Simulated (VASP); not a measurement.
# HfH2F2 (I4/mmm) in VASP: notebook

HfH2F2 is run at these levels: PBE; tasks: single point, relaxation of cell and atoms.

Program: VASP 6.6.1. These are calculated values, not measurements. Logs are shortened: lines on timing, memory, paths and dates and some standing lists are left out, and cuts for length are marked.

## (1) The cell of the first run

It takes space group I4/mmm (No. 139, tetragonal). The conventional cell has a = 3.629 Å, b = 3.629 Å, c = 8.327 Å, α = 90.00°, β = 90.00°, γ = 90.00°. Hf (site symmetry 4/mmm) has 10 F at 2.75 to 3.16 Å and 8 H at 2.76 Å and 4 Hf at 3.63 Å within 3.7 Å. Within 2.8 Å of H (site symmetry -4m2) lie 4 F at 2.11 Å and 4 H at 2.57 Å and 4 Hf at 2.76 Å. Within 2.6 Å of F (site symmetry 4mm) lie 1 F at 2.00 Å and 4 H at 2.11 Å.

The cell was generated, and may not be a known phase.

## (2) Single point, PBE

Contents of INCAR:

```
PREC = Accurate ; ENCUT = 520
EDIFF = 1E-6 ; ISMEAR = 0
SIGMA = 0.1 ; LREAL = False
LASPH = True ; NELM = 60
ALGO = Normal ; ISIF = 2
LWAVE = False ; LCHARG = True
GGA = PE ; LELF = True
LVHAR = True ; NBANDS = 21
```

Contents of KPOINTS:

```
regular mesh
0
Gamma
  6 6 6
```

Contents of POSCAR:

```
HfH2F2
1.0
   -1.8146909800      1.8146909800      4.1633809600
    1.8146909800     -1.8146909800      4.1633809600
    1.8146909800      1.8146909800     -4.1633809600
Hf H F
1 2 2
Direct
    0.0000000000      0.0000000000      0.0000000000
    0.7500000000      0.2500000000      0.5000000000
    0.2500000000      0.7500000000      0.5000000000
    0.3800000000      0.3800000000      0.0000000000
    0.6200000000      0.6200000000      0.0000000000
```

Potentials or basis: VASP PAW PBE potentials, release 64 (Hf_pv, H, F).

Run with:

```
$ cat potpaw_PBE.64/Hf_pv/POTCAR potpaw_PBE.64/H/POTCAR potpaw_PBE.64/F/POTCAR > POTCAR
$ mpirun -np 1 vasp_std > vasp.out
```

OUTCAR:

```text
PREC = Accurate
   ENCUT = 520
   EDIFF = 1E-6
   ISMEAR = 0
   LREAL = False
   LASPH = True
   NELM = 60
   ISIF = 2
   GGA = PE

 ion  position               nearest neighbor table
   1  0.000  0.000  0.000-   5 2.75   5 2.75   5 2.75   4 2.75   5 2.75   4 2.75   4 2.75   4 2.75

   2  0.750  0.250  0.500-
   3  0.250  0.750  0.500-
   4  0.380  0.380  0.000-   1 2.75   1 2.75   1 2.75   1 2.75
   5  0.620  0.620  0.000-   1 2.75   1 2.75   1 2.75   1 2.75

  LATTYP: Found a body centered tetragonal cell.
 ALAT       =     3.6293819600
 C/A-ratio  =     2.2942644262

  Lattice vectors:

 A1 = (  -1.8146909800,   1.8146909800,   4.1633809600)
 A2 = (   1.8146909800,  -1.8146909800,   4.1633809600)
 A3 = (   1.8146909800,   1.8146909800,  -4.1633809600)

Analysis of symmetry for initial positions (statically):
=====================================================================
 Subroutine PRICEL returns:
 Original cell was already a primitive cell.

 Routine SETGRP: Setting up the symmetry group for a
 body centered tetragonal supercell.

 Subroutine GETGRP returns: Found 16 space group operations
 (whereof 16 operations were pure point group operations)
 out of a pool of 16 trial point group operations.

The static configuration has the point symmetry D_4h.

Analysis of symmetry for dynamics (positions and initial velocities):
=====================================================================
 Subroutine PRICEL returns:
 Original cell was already a primitive cell.

 Routine SETGRP: Setting up the symmetry group for a
 body centered tetragonal supercell.

 Subroutine GETGRP returns: Found 16 space group operations
 (whereof 16 operations were pure point group operations)
 out of a pool of 16 trial point group operations.

The dynamic configuration has the point symmetry D_4h.

 Subroutine INISYM returns: Found 16 space group operations
 (whereof 16 operations are pure point group operations),
 and found     1 'primitive' translations

----------------------------------------------------------------------------------------

                                     Primitive cell

  volume of cell :      54.8418

  direct lattice vectors                    reciprocal lattice vectors
    -1.814690980  1.814690980  4.163380960     0.000000000  0.275529005  0.120094703
     1.814690980 -1.814690980  4.163380960     0.275529005  0.000000000  0.120094703
     1.814690980  1.814690980 -4.163380960     0.275529005  0.275529005  0.000000000

  length of vectors
     4.890802360  4.890802360  4.890802360     0.300564419  0.300564419  0.389656856

  position of ions in fractional coordinates (direct lattice)
     0.000000000  0.000000000  0.000000000
     0.750000000  0.250000000  0.500000000
     0.250000000  0.750000000  0.500000000
     0.380000000  0.380000000  0.000000000
     0.620000000  0.620000000  0.000000000

  ion indices of the primitive-cell ions
   primitive index   ion index
                 1           1
                 2           2
                 3           3
                 4           4
                 5           5

----------------------------------------------------------------------------------------

 KPOINTS: regular mesh

Automatic generation of k-mesh.
 Grid dimensions read from file:
 generate k-points for:    6    6    6

 Generating k-lattice:

  Cartesian coordinates                     Fractional coordinates (reciprocal lattice)
     0.000000000  0.045921501  0.020015784     0.166666667 -0.000000000  0.000000000
     0.045921501  0.000000000  0.020015784    -0.000000000  0.166666667  0.000000000
     0.045921501  0.045921501  0.000000000     0.000000000  0.000000000  0.166666667

  Length of vectors
     0.050094070  0.050094070  0.064942809

  Shift w.r.t. Gamma in fractional coordinates (k-lattice)
     0.000000000  0.000000000  0.000000000

 Subroutine IBZKPT returns following result:
 ===========================================

 Found     30 irreducible k-points:

 Following reciprocal coordinates:
            Coordinates               Weight
  0.000000  0.000000  0.000000      1.000000
  0.166667 -0.000000  0.000000      8.000000
  0.333333 -0.000000  0.000000      8.000000
  0.500000 -0.000000  0.000000      4.000000
  0.166667  0.166667  0.000000      8.000000
  0.333333  0.166667  0.000000     16.000000
[... 16 lines left out ...]
 -0.333333 -0.333333  0.166667      8.000000
 -0.166667 -0.333333  0.166667      8.000000
 [... further k-points ...]
   k-points           NKPTS =     30   k-points in BZ     NKDIM =     30   number of bands    NBANDS=     21
   number of dos      NEDOS =    301   number of ions     NIONS =      5
   total plane-waves  NPLWV =  46656
   dimension x,y,z NGX =    36 NGY =   36 NGZ =   36
   dimension x,y,z NGXF=    72 NGYF=   72 NGZF=   72
   ions per type =               1   2   2
   NGX,Y,Z   is equivalent  to a cutoff of  12.24, 12.24, 12.24 a.u.
[... 25 lines left out ...]
   EFERMI =   0.00;   METHOD = LEGACY
   ISMEAR =     0;   SIGMA  =   0.10  broadening in eV -4-tet -1-fermi 0-gaus
   EFERMI_NEDOS =   21; number of points for ismear=-14 and -15
   IALGO  =     38    algorithm
   IMIX   =      4    mixing-type and parameters
     AMIX     =   0.40;   BMIX     =  1.00
     AMIX_MAG =   1.60;   BMIX_MAG =  1.00
  volume/ion in A,a.u.               =      10.97        74.02
  Fermi-wavevector in a.u.,A,eV,Ry     =   1.276523  2.412279 22.170856  1.629512
  Thomas-Fermi vector in A             =   2.409175
   LORBIT       =      0    0 simple, 1 ext, 2 COOP (PROOUT), +10 PAW based schemes
   GGA     = PE    functional components
   LHFCALC =     F    Hartree Fock is set to
   AEXX    =    0.0000 exact exchange contribution
   IVDW    =     0    specifies the selected vdW correction
   LEPSILON=     F    determine dielectric tensor
   LRPA    =     F    only Hartree local field effects (RPA)
 non-spin polarized calculation
 Gauss-broadening in eV      SIGMA  =   0.10
  energy-cutoff  :      520.00
  volume of cell :       54.84
 maximum number of plane-waves:      1500
   NGX = 19   NGY = 19   NGZ = 19

 number of electron      26.0000003 magnetization

 Free energy of the ion-electron system (eV)
  ---------------------------------------------------
  ext. energy  EPLUGINS =         0.00000000
  ---------------------------------------------------
  free energy    TOTEN  =       -20.71471346 eV

  energy without entropy =      -20.69993241  energy(sigma->0) =      -20.70732293

 E-fermi :   2.8198     XC(G=0): -10.2279

 val. band max:        2.8175938866   @ k =  -0.3333   0.3333   0.0000
 cond. band min:       2.8260077719   @ k =   0.1667   0.1667   0.1667
 fundamental gap:      0.0084138853
 Fermi energy:         2.8197948958

 k-point     1 :       0.0000    0.0000    0.0000
  band No.  band energies     occupation
      1     -30.5306      2.00000
      2     -30.3898      2.00000
      3     -30.3898      2.00000
      4     -21.1431      2.00000
      5     -19.8096      2.00000
      6      -4.4002      2.00000
[... 13 lines left out ...]
     20       8.5444      0.00000
     21      12.6752      0.00000

 k-point     2 :       0.1667   -0.0000    0.0000
  band No.  band energies     occupation
      1     -30.5289      2.00000
      2     -30.4148      2.00000
      3     -30.3878      2.00000
      4     -21.1012      2.00000
      5     -19.8241      2.00000
      6      -4.2872      2.00000
[... 13 lines left out ...]
     20       9.9624      0.00000
     21      12.6750      0.00000

 k-point     3 :       0.3333   -0.0000    0.0000
  band No.  band energies     occupation
      1     -30.5256      2.00000
      2     -30.4644      2.00000
      3     -30.3839      2.00000
      4     -21.0159      2.00000
      5     -19.8548      2.00000
      6      -4.3079      2.00000
[... 13 lines left out ...]
     20      10.1678      0.00000
     21      11.8087      0.00000
[... 457 lines left out ...]
 k-point    23 :      -0.3333   -0.3333    0.1667
  band No.  band energies     occupation
      1     -30.5310      2.00000
      2     -30.4146      2.00000
      3     -30.4103      2.00000
      4     -21.0117      2.00000
      5     -19.9013      2.00000
      6      -3.5639      2.00000
[... 13 lines left out ...]
     20      12.2169      0.00000
     21      12.6724      0.00000

 k-point    24 :      -0.1667   -0.3333    0.1667
  band No.  band energies     occupation
      1     -30.5320      2.00000
      2     -30.4151      2.00000
      3     -30.3881      2.00000
      4     -21.0550      2.00000
      5     -19.8780      2.00000
      6      -3.8507      2.00000
[... 13 lines left out ...]
     20      12.4243      0.00000
     21      12.6938      0.00000

 [... further k-points ...]

------------------------ aborting loop because EDIFF is reached ----------------------------------------

  FORCE on cell =-STRESS in cart. coord.  units (eV):
  Direction    XX          YY          ZZ          XY          YZ          ZX
  --------------------------------------------------------------------------------------
  -------------------------------------------------------------------------------------
  Total       -5.5665758     -5.5665758     -2.6191631      0.0000000      0.0000000      0.0000000
  in kB     -162.6249605   -162.6249605    -76.5176494      0.0000000      0.0000000      0.0000000
  external PRESSURE =    -133.9225235 kB  Pullay stress =       0.0000000 kB

 VOLUME and BASIS-vectors are now :
 -----------------------------------------------------------------------------
  energy-cutoff  :      520.00
  volume of cell :       54.84
      direct lattice vectors                 reciprocal lattice vectors
    -1.814690980  1.814690980  4.163380960     0.000000000  0.275529005  0.120094703
     1.814690980 -1.814690980  4.163380960     0.275529005  0.000000000  0.120094703
     1.814690980  1.814690980 -4.163380960     0.275529005  0.275529005  0.000000000

 POSITION                                       TOTAL-FORCE (eV/Angst)
 -----------------------------------------------------------------------------------
      0.00000      0.00000      0.00000         0.000000      0.000000     -0.000000
      0.00000      1.81469      2.08169         0.000000      0.000000      0.000000
      1.81469      0.00000      2.08169         0.000000      0.000000     -0.000000
      0.00000      0.00000      3.16417        -0.000000     -0.000000     -1.819275
      0.00000      0.00000      5.16259        -0.000000     -0.000000      1.819275
 -----------------------------------------------------------------------------------
    total drift:                                0.000000     -0.000000      0.000000

  FREE ENERGIE OF THE ION-ELECTRON SYSTEM (eV)
  ---------------------------------------------------
  free  energy   TOTEN  =       -20.7147134566 eV

  energy  without entropy=      -20.6999324105  energy(sigma->0) =      -20.70732293
```

Run time: 90 s. Hardware: 1 thread of Intel Xeon 8259CL, shared host; peak memory 0.22 GiB.

What came out:

```yaml
Free_energy: -20.7147 eV
Pressure: -13.4 GPa
Largest_force: 1.819 eV/Å
Band_gap_on_the_k_mesh: zero (bands 13 and 14 overlap by 1.03 eV)
```

Forces in eV/Å, atoms in the order of the input:
```
Hf   0.000  0.000  0.000
H    0.000  0.000  0.000
H    0.000  0.000  0.000
F    0.000  0.000 -1.819
F    0.000  0.000  1.819
```

Stress tensor (GPa, compression positive):
```
-16.26   0.00   0.00
  0.00 -16.26   0.00
  0.00   0.00  -7.65
```

Caveat: the stress differs along the axes, from -16 to -8 GPa; spin-orbit coupling is left out, which moves the levels of the heavy elements; forces of over 1 eV/Å act on the atoms, so gaps and moduli don't describe the material at rest.

## (3) Single point, PBE

This run uses another cell than the first one, of 11.78 Å³/atom.

Contents of INCAR:

```
SYSTEM = HfH2F2
ALGO     = Normal         ! electronic algorithm
EDIFF    = 1E-6           ! SCF threshold, eV
ENCUT    = 520            ! plane-wave cutoff, eV
GGA      = PE             ! functional
ISIF     = 2              ! what is computed and relaxed
ISMEAR   = 0              ! smearing method
LASPH    = .TRUE.         ! aspherical terms in the spheres
LCHARG   = .FALSE.        ! write CHGCAR
LREAL    = .FALSE.        ! projectors in reciprocal space
LWAVE    = .FALSE.        ! write WAVECAR
NBANDS   = 21             ! bands
NELM     = 80             ! most SCF steps
PREC     = Accurate       ! precision mode
SIGMA    = 0.1            ! smearing width, eV
```

Contents of KPOINTS:

```
k-points
0
G
  6 6 6
  0 0 0
```

Contents of POSCAR:

```
HfH2F2
1.0
   -2.2087966905      2.2087966905      3.0182871327
    2.2087966905     -2.2087966905      3.0182871327
    2.2087966905      2.2087966905     -3.0182871327
Hf H F
1 2 2
Direct
    0.0000000000      0.0000000000      0.0000000000
    0.7500000000      0.2500000000      0.5000000000
    0.2500000000      0.7500000000      0.5000000000
    0.3180949153      0.3180949153      0.0000000000
    0.6819050847      0.6819050847      0.0000000000
```

Potentials or basis: VASP PAW PBE potentials, release 64 (Hf_pv, H, F).

Run with:

```
$ cat potpaw_PBE.64/Hf_pv/POTCAR potpaw_PBE.64/H/POTCAR potpaw_PBE.64/F/POTCAR > POTCAR
$ mpirun -np 1 vasp_std > vasp.out
```

It took 50 s on 1 thread of Intel Xeon 8259CL, shared host; peak memory 0.2 GiB.

Results (log left out):

* Free energy: -24.1051 eV
* Pressure: -0.9 GPa
* Largest force: 0.196 eV/Å
* Band gap on the k mesh: zero (bands 13 and 14 overlap by 0.75 eV)

Forces on the atoms (eV/Å):
```
Hf   0.000  0.000  0.000
H    0.000  0.000  0.000
H    0.000  0.000  0.000
F    0.000  0.000 -0.196
F    0.000  0.000  0.196
```

Stress tensor (GPa, compression positive):
```
-0.17  0.00  0.00
 0.00 -0.17  0.00
 0.00  0.00 -2.25
```

Levels at points of the mesh, in eV from the Fermi level:
| k point | band 11 | band 12 | band 13 | band 14 | band 15 | band 16 |
| --- | --- | --- | --- | --- | --- | --- |
| (0.00, 0.00, 0.00) | -4.90 | -3.79 | -0.63 | -0.06 | 0.76 | 2.57 |
| (0.50, 0.00, 0.00) | -5.06 | -1.91 | -1.27 | 1.04 | 1.15 | 1.22 |
| (0.50, 0.50, 0.00) | -3.77 | -0.68 | 0.14 | 0.19 | 1.19 | 1.39 |
| (0.50, 0.50, 0.50) | -3.84 | -3.53 | -1.84 | -0.60 | 1.35 | 2.40 |

Caveat: spin-orbit coupling is left out, which moves the levels of the heavy elements.

## (4) Relaxation of cell and atoms, PBE

Contents of INCAR:

```
ALGO = Normal ; EDIFF = 1E-7
EDIFFG = -0.04 ; ENCUT = 600
GGA = PE ; IBRION = 2
ISIF = 3 ; ISMEAR = 0
LASPH = T ; LCHARG = F
LREAL = F ; LWAVE = F
NELM = 60 ; NSW = 90
PREC = Accurate ; SIGMA = 0.1
```

Contents of KPOINTS:

```
k-points
0
Gamma
  6 6 6
```

Contents of POSCAR:

```
HfH2F2
1.0
   -1.8146909800      1.8146909800      4.1633809600
    1.8146909800     -1.8146909800      4.1633809600
    1.8146909800      1.8146909800     -4.1633809600
Hf H F
1 2 2
Direct
    0.0000000000      0.0000000000      0.0000000000
    0.7500000000      0.2500000000      0.5000000000
    0.2500000000      0.7500000000      0.5000000000
    0.3800000000      0.3800000000      0.0000000000
    0.6200000000      0.6200000000      0.0000000000
```

Run with:

```
$ cat potpaw_PBE.64/Hf_pv/POTCAR potpaw_PBE.64/H/POTCAR potpaw_PBE.64/F/POTCAR > POTCAR
$ mpirun -np 1 vasp_std > vasp.out
```

Run time: 32 min. Hardware: 1 thread of Intel Xeon 8259CL, shared host; peak memory 0.29 GiB.

Results (log left out):

```yaml
Free_energy: -24.0409 eV
Relaxed_volume: 11.39 Å³/atom
Relaxed_cell: a = 4.304 Å, b = 4.304 Å, c = 4.304 Å, α = 119.34°, β = 119.34°, γ = 91.14°
Space_group_after_relaxing_to_0.1_Å: I4/mmm (No. 139)
Energy_gained_by_relaxing: 664.5 meV/atom
Ionic_steps: 35
Pressure_after_relaxing: -0.3 GPa
Largest_force_after_relaxing: 0.034 eV/Å
Band_gap_on_the_k_mesh: zero (bands 13 and 14 overlap by 0.83 eV)
```

Forces on the atoms (eV/Å):
```
Hf   0.000  0.000  0.000
H    0.000  0.000  0.000
H    0.000  0.000  0.000
F    0.000  0.000  0.034
F    0.000  0.000 -0.034
```

The path:
| step | energy change (eV) | largest force (eV/Å) | pressure (GPa) | volume (Å³) |
| --- | --- | --- | --- | --- |
| 1 | 0.0000 | 1.8167 | -13.40 | 54.84 |
| 2 | -0.6164 | 0.0276 | -6.26 | 47.86 |
| 3 | -0.6451 | 0.3519 | -3.49 | 46.33 |
| 4 | -0.6454 | 0.3855 | -3.16 | 46.17 |
| 5 | -0.7050 | 0.2980 | 1.34 | 44.30 |
| 6 | -0.7072 | 0.4652 | 2.40 | 43.93 |
| 7 | -0.7856 | 0.8661 | 2.77 | 43.65 |
| 8 | -1.1849 | 2.1346 | 5.43 | 42.54 |
| 9 | -1.3356 | 4.2949 | 44.71 | 39.10 |
| 10 | -1.5328 | 3.8602 | 14.47 | 41.16 |
| 11 | -1.6105 | 4.5419 | 25.54 | 40.19 |
| 12 | -1.5690 | 4.6742 | 30.74 | 39.84 |
| 13 | -1.5878 | 4.6411 | 28.90 | 39.96 |
| 14 | -1.5913 | 4.6257 | 29.15 | 39.96 |
| 15 | -1.6006 | 4.5765 | 29.98 | 39.95 |
| 16 | -1.6137 | 4.4615 | 31.70 | 39.92 |
| 17 | -1.6141 | 4.1568 | 35.65 | 39.86 |
| 18 | -1.6179 | 4.2832 | 34.11 | 39.88 |
| 19 | -1.6340 | 4.2145 | 33.94 | 39.92 |
| 20 | -1.6812 | 4.0109 | 33.43 | 40.03 |
| 21 | -1.7712 | 3.6193 | 32.45 | 40.26 |
| 22 | -1.9345 | 2.8927 | 30.71 | 40.71 |
| 23 | -2.2019 | 1.6342 | 27.91 | 41.62 |
| 24 | -2.5464 | 0.3240 | 24.64 | 43.48 |
| 25 | -2.6500 | 3.5924 | 25.00 | 47.35 |
| 26 | -2.9784 | 2.2720 | 14.40 | 49.98 |
| 27 | -3.1823 | 0.6922 | 2.33 | 54.10 |
| 28 | -3.1875 | 0.4590 | 0.62 | 54.84 |
| 29 | -3.2165 | 0.4567 | 0.59 | 55.07 |
| 30 | -3.2838 | 0.4361 | 0.62 | 55.78 |
| 31 | -3.3089 | 0.2892 | 1.23 | 57.12 |
| 32 | -3.3191 | 0.3647 | 0.93 | 56.63 |
| 33 | -3.3191 | 0.3586 | 0.95 | 56.68 |
| 34 | -3.3220 | 0.1001 | -0.83 | 57.05 |
| 35 | -3.3226 | 0.0344 | -0.32 | 56.94 |

Final structure:
```
Hf H F
1.0
    -2.17351    2.17351    3.01322
     2.17351   -2.17351    3.01322
     2.17351    2.17351   -3.01322
Hf H F
1 2 2
Direct
  0.00000 0.00000 0.00000
  0.75000 0.25000 0.50000
  0.25000 0.75000 0.50000
  0.31810 0.31810 0.00000
  0.68190 0.68190 0.00000
```

Levels at points of the mesh, in eV from the Fermi level:
```tsv
k point	band 10	band 11	band 12	band 13	band 14	band 15	band 16	band 17
(0.00, 0.00, 0.00)	-5.29	-5.03	-3.89	-0.73	-0.14	0.78	2.60	2.60
(0.50, 0.00, 0.00)	-5.82	-5.18	-1.92	-1.29	1.05	1.06	1.31	2.33
(0.50, 0.50, 0.00)	-5.06	-3.87	-0.63	0.15	0.20	1.25	1.46	2.14
(0.50, 0.50, 0.50)	-5.20	-3.94	-3.67	-1.95	-0.68	1.38	2.38	2.38
```

Caveat: spin-orbit coupling is left out, which moves the levels of the heavy elements.

## (5) The runs side by side

```tsv
task	cell	cutoff (eV)	gap on the mesh (eV)	pressure (GPa)	largest force (eV/Å)
single point	a = 4.891 Å, angles 136.4, 136.4, 63.3°, 5 atoms, atomic positions A	520	none	-13.4	1.82
single point	a = 4.344 Å, angles 118.9, 118.9, 92.0°, 5 atoms, atomic positions B	520	none	-0.9	0.20
relaxation of cell and atoms	relaxed from a = 4.891 Å, angles 136.4, 136.4, 63.3°, 5 atoms, atomic positions A	600	none	-0.3	0.03
```

Alike in all rows: level PBE; potentials or basis VASP PAW PBE potentials, release 64 (Hf_pv, H, F); no spin polarisation; k mesh 6 × 6 × 6; smearing gaussian 0.1 eV.

Caveats: spin-orbit coupling is left out, which moves the levels of the heavy elements; the stress differs along the axes, from -16 to -8 GPa (at least some runs); forces of over 1 eV/Å act on the atoms, so gaps and moduli don't describe the material at rest (at least some runs).

Total energies depend on the potentials used, so only differences within one code and one set of settings carry meaning.

The gap in the log of VASP goes by the Fermi energy; the results here count the filled bands.